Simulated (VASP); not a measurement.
A run of VASP 6.6.1:

The input INCAR:

```
PREC = Accurate
ENCUT = 600
EDIFF = 1E-7
ISMEAR = 0
SIGMA = 0.05
LREAL = False
LASPH = True
NELM = 100
ALGO = Normal
ISIF = 4
LWAVE = False
LCHARG = False
GGA = PS
IBRION = 2
NSW = 60
EDIFFG = -0.01
```

Contents of KPOINTS:

```
Automatic mesh
0
Gamma
  8 8 8
```

The input POSCAR:

```
AcSiPd
1.0
    4.2535433786      0.0000000000      0.0000000000
   -2.1267716893      3.6836766220      0.0000000000
    0.0000000000      0.0000000000      4.4701251333
Ac Pd Si
1 1 1
Direct
    0.0000000000      0.0000000000      0.0000000000
    0.6666666667      0.3333333333      0.5000000000
    0.3333333333      0.6666666667      0.5000000000
```

Potentials or basis: VASP PAW PBE potentials, release 64 (Ac, Pd, Si).

Launch:

```sh
$ cat potpaw_PBE.64/Ac/POTCAR potpaw_PBE.64/Pd/POTCAR potpaw_PBE.64/Si/POTCAR > POTCAR
$ mpirun -np 1 vasp_std > vasp.out
```

Hardware: 1 thread of Intel(R) Xeon(R) 6975P-C (Granite Rapids) (shared host).

Estimate the wall time of this run.

Run time: 60 s on 1 thread of Intel(R) Xeon(R) 6975P-C (Granite Rapids), with other jobs on the host, peak memory 0.28 GiB. Counts: scf iterations 28, k points 50, ion steps 3.
